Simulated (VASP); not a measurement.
Write the native input for VASP 6.6.1 that does the following.

```yaml
Task: single point
Functional: PBE
Potentials_or_basis: VASP PAW PBE potentials, release 64 (H, Os)
Cutoff: 600 eV
k_mesh: 24 × 24 × 20
Occupations: fermi-dirac, width 0.1 eV
Spin: no spin polarisation
Dipole_correction: no
Further_INCAR_settings: ALGO = Normal; EDIFF = 1e-06; NBANDS = 12
```

The structure of HOs lies in POSCAR:

```
HOs
1.0
    2.7211767084      0.0000000000      0.0000000000
   -1.3605883542      2.3566081577      0.0000000000
    0.0000000000      0.0000000000      2.7711421080
H Os
1 1
Direct
    0.0000000000      0.0000000000      0.0000000000
    0.6666666667      0.3333333333      0.5000000000
```

One way to write it, as run:

INCAR

```
SYSTEM = HOs
PREC = Accurate ; ENCUT = 600
EDIFF = 1E-6 ; ISMEAR = -1
SIGMA = 0.1 ; LREAL = .FALSE.
LASPH = .TRUE. ; NELM = 120
ALGO = Normal ; ISIF = 2
LWAVE = .FALSE. ; LCHARG = .TRUE.
GGA = PE ; LELF = .TRUE.
LVHAR = .TRUE. ; NBANDS = 12
GGA_COMPAT = .FALSE.
```

KPOINTS

```
regular mesh
0
G
  24 24 20
  0 0 0
```

Potentials or basis: VASP PAW PBE potentials, release 64 (H, Os).

Command:

```bash
$ cat potpaw_PBE.64/H/POTCAR potpaw_PBE.64/Os/POTCAR > POTCAR
$ mpirun -np 1 vasp_std > vasp.out
```

Results of the run:

The pressure is 0.8 GPa. The band gap on the k mesh is zero (an odd number of electrons rules out a gap without spin polarisation).

Caveat: spin-orbit coupling is left out, which moves the levels of the heavy elements; an odd number of electrons without spin polarisation forces a metal; a magnetic or distorted state may lie lower.

Run time: 78 s on 1 thread of Intel(R) Xeon(R) Processor (Emerald Rapids), with other jobs on the host, peak memory 0.3 GiB.
